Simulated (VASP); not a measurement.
Input of a VASP 6.6.1 run:

The input INCAR:

```
SYSTEM = RaSe
PREC = Accurate
ENCUT = 500
EDIFF = 1E-6
ISMEAR = 0
SIGMA = 0.05
LREAL = .FALSE.
LASPH = .TRUE.
NELM = 120
ALGO = Normal
ISIF = 2
LWAVE = .FALSE.
LCHARG = .FALSE.
GGA = PE
NBANDS = 15
GGA_COMPAT = .FALSE.
```

The input KPOINTS:

```
regular mesh
0
G
  8 8 8
  0 0 0
```

POSCAR

```
RaSe
1.0
    0.0000000000      3.8638700959      3.8638700959
    3.8638700959      0.0000000000      3.8638700959
    3.8638700959      3.8638700959      0.0000000000
Ra Se
1 1
Direct
    0.0000000000      0.0000000000      0.0000000000
    0.2500000000      0.2500000000      0.2500000000
```

Potentials or basis: VASP PAW PBE potentials, release 64 (Ra_sv, Se).

Launch:

```bash
$ cat potpaw_PBE.64/Ra_sv/POTCAR potpaw_PBE.64/Se/POTCAR > POTCAR
$ mpirun -np 1 vasp_std > vasp.out
```

Question: Estimate the pressure.

Answer: -1.4 GPa.

Question: Predict the band gap on the k mesh.

Answer: 1.90 eV (least direct gap 2.40 eV).

Caveat: spin-orbit coupling is left out, which moves the levels of the heavy elements. A k mesh can miss the band edges.

The PBE single point behind this (2 atoms in its input) took 2.3 min (wall time) on one MPI rank of Intel Xeon 8259CL. The host was shared with other jobs.
